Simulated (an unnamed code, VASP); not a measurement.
# Two plane-wave programs on BaZrO3

The input POSCAR:

```
BaZrO3
1.0
    4.2053517891     -0.0576133195      0.0000000000
   -0.0576133195      4.2053517891      0.0000000000
    0.0000000000      0.0000000000      4.2053517891
Ba Zr O
1 1 3
Direct
    0.0000000000      0.0000000000      0.0000000000
    0.5000000000      0.5000000000      0.5000000000
    0.0000000000      0.5000000000      0.5000000000
    0.5000000000      0.0000000000      0.5000000000
    0.5000000000      0.5000000000      0.0000000000
```

The input INCAR.step1:

```
  PREC = Accurate
  ENCUT = 520
  ISMEAR = 0
  SIGMA = 0.01
  LREAL = F
  LASPH = T
  NELM = 100
  NBANDS = 28
  GGA = PE
  ALGO = Normal
  EDIFF = 1E-4
  LWAVE = T
  LCHARG = F
```

The input INCAR.step2:

```
  PREC = Accurate
  ENCUT = 520
  EDIFF = 1E-6
  ISMEAR = 0
  SIGMA = 0.01
  LREAL = F
  LASPH = T
  NELM = 100
  ALGO = Normal
  ISIF = 2
  LWAVE = F
  LCHARG = F
  METAGGA = R2SCAN
  LMIXTAU = T
  NBANDS = 28
  ISTART = 1
```

The input KPOINTS:

```
Automatic mesh
0
Gamma
  6 6 6
```

Input for the unnamed code:

```yaml
crystal:
  lattice:
    - [4.2053517891, -0.0576133195, 0.0]
    - [-0.0576133195, 4.2053517891, 0.0]
    - [0.0, 0.0, 4.2053517891]
  atoms:
    - { symbol: Ba, position: [0.0, 0.0, 0.0] }
    - { symbol: Zr, position: [0.5, 0.5, 0.5] }
    - { symbol: O, position: [0.0, 0.5, 0.5] }
    - { symbol: O, position: [0.5, 0.0, 0.5] }
    - { symbol: O, position: [0.5, 0.5, 0.0] }
kpoints:
  mp_grid: { grid: [6, 6, 6] }
  band_path:
    path: [[0.0, 0.0, 0.0], [0.0, 0.5, 0.0], [0.5, 0.5, 0.0], [0.5, 0.5, 0.5]]
    npoints: 1
hamiltonian:
  xc: r2scan
scf:
  occupations: { method: fixed }
  n_extra_bands: 5
output:
  forces: true
  stress: true
  eigenvalues: true
  write_density: true
  write_potential: true
  elf: true
  volumetric_format: npy
```

Change from the starting cell: shear_xy strain -2.7%.

Alike in both runs: task single point; functional r2SCAN; k mesh 6 × 6 × 6; no spin polarisation.

```csv
,VASP,unnamed code
version,VASP 6.6.1,unnamed code
potentials or method,"VASP PAW PBE potentials, release 64 (Ba_sv, Zr_sv, O)","plane waves, PAW"
plane-wave cutoff (eV),520,500
occupations,"gaussian, width 0.01 eV",fixed
valence electrons in the cell,40,40
```

The unnamed code gave:

```
gap on the k mesh at the Fermi level (eV)                     : 3.61
pressure (GPa)                                                : 0.0
traceless stress, the component that is largest in VASP (GPa) : 2.50
```

Question: What did VASP give for the same quantities?

Answer: gap on the k mesh at the Fermi level (eV): 3.56; pressure (GPa): 1.0; traceless stress, the component that is largest in VASP (GPa): 2.56.

VASP's potentials were made for PBE, not for r2SCAN.

Neither program's run includes spin-orbit coupling.

How long it took:

|  | unnamed code | VASP |
| --- | --- | --- |
| wall time | 3.2 s | not given |
| run on | 4 threads | 1 core |
| processor | Intel Xeon Platinum 8488C (Sapphire Rapids) | Intel Xeon Platinum 8488C (Sapphire Rapids) |
| launch command | `dft run input.yaml --threads 4 --pin off --max-ram 4608MiB --backend cpu --events-out ev --progress --plain --runs-dir out` | `mpirun -np 1 vasp_std > vasp.out` |

Each run was timed once on a shared host, so it is rough. A run may also have computed things that aren't shown. The unnamed code was a development build. These times show the scale of the cost.
